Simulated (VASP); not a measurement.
Set up this calculation in VASP 6.6.1, as the native input.

```
Task                   : single point
Functional             : PBE
Potentials or basis    : VASP PAW PBE potentials, release 64 (Pt, S)
Cutoff                 : 520 eV
k mesh                 : 12 × 12 × 1
Occupations            : fermi-dirac, width 0.02 eV
Spin                   : no spin polarisation
Dipole correction      : yes
Further INCAR settings : ALGO = Normal; EDIFF = 1e-06; NBANDS = 18
```

The structure of PtS2 lies in POSCAR:

```
PtS2
1.0
    3.5733832589      0.0000000000      0.0000000000
   -1.7866916295      3.0946406797      0.0000000000
    0.0000000000      0.0000000000     29.6849614792
Pt S
1 2
Direct
    0.0000000000      0.0000000000      0.3031838194
    0.3333333333      0.6666666667      0.3443052543
    0.6666666667      0.3333333333      0.2620623845
```

This cell differs from its parent crystal: strain +1.0%.

These files were run (other wordings do the same):

INCAR

```
SYSTEM = PtS2
ALGO = Normal
DIPOL = 0.5 0.5 0.303
EDIFF = 1E-6
ENCUT = 520
GGA = PE
IDIPOL = 3
ISIF = 2
ISMEAR = -1
LASPH = .True.
LCHARG = .False.
LDIPOL = .True.
LREAL = .False.
LWAVE = .False.
NBANDS = 18
NELM = 100
PREC = Accurate
SIGMA = 0.02
```

KPOINTS

```
k-points
0
Gamma
  12 12 1
  0 0 0
```

Potentials or basis: VASP PAW PBE potentials, release 64 (Pt, S).

Run with:

```console
$ cat potpaw_PBE.64/Pt/POTCAR potpaw_PBE.64/S/POTCAR > POTCAR
$ mpirun -np 1 vasp_std > vasp.out
```

Results of the run:

| Item | Value |
| --- | --- |
| Largest force | 0.071 eV/Å |
| Band gap on the k mesh | 1.78 eV, indirect (least direct gap 1.92 eV) |

Caveat: the cell differs from its parent crystal (strain +1.0%); spin-orbit coupling is left out, which moves the levels of the heavy elements.

It took 93 s on 1 thread of AMD EPYC 9R45 96-Core Processor (Zen 5), with other jobs on the host, peak memory 0.44 GiB.
